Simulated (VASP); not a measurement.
Te2Mo, 9 atoms in the cell. The cell holds a slab with vacuum, 9 atoms: a = 3.562 Å, b = 3.562 Å, c = 31.563 Å, α = 90.00°, β = 90.00°, γ = 120.00°. 

```yaml
Program: VASP 6.6.1
Task: single point
Functional: r2SCAN
Potentials_or_basis: VASP PAW PBE potentials, release 64 (Te, Mo_sv)
Cutoff: 520 eV
k_mesh: 7 × 7 × 1
Occupations: fermi-dirac, width 0.05 eV
Spin: no spin polarisation
Hubbard_terms: Mo d U = 2.0 eV
Dipole_correction: no
Further_INCAR_settings: ALGO = Normal; EDIFF = 1e-07; NBANDS = 49
```

Potentials or basis: VASP PAW PBE potentials, release 64 (Te, Mo_sv).

Launch:

```console
$ cat potpaw_PBE.64/Te/POTCAR potpaw_PBE.64/Mo_sv/POTCAR > POTCAR
$ cp INCAR.step1 INCAR
$ mpirun -np 1 vasp_std > vasp.out
$ cp INCAR.step2 INCAR
$ mpirun -np 1 vasp_std > vasp.out
```

Hardware: 1 thread of Oxide Virtual Turin-like Processor (shared host).

Estimate the wall time of this run.

It took 34 min on 1 thread of Oxide Virtual Turin-like Processor, on a shared host, peak memory 0.51 GiB. Counts: k points 8.
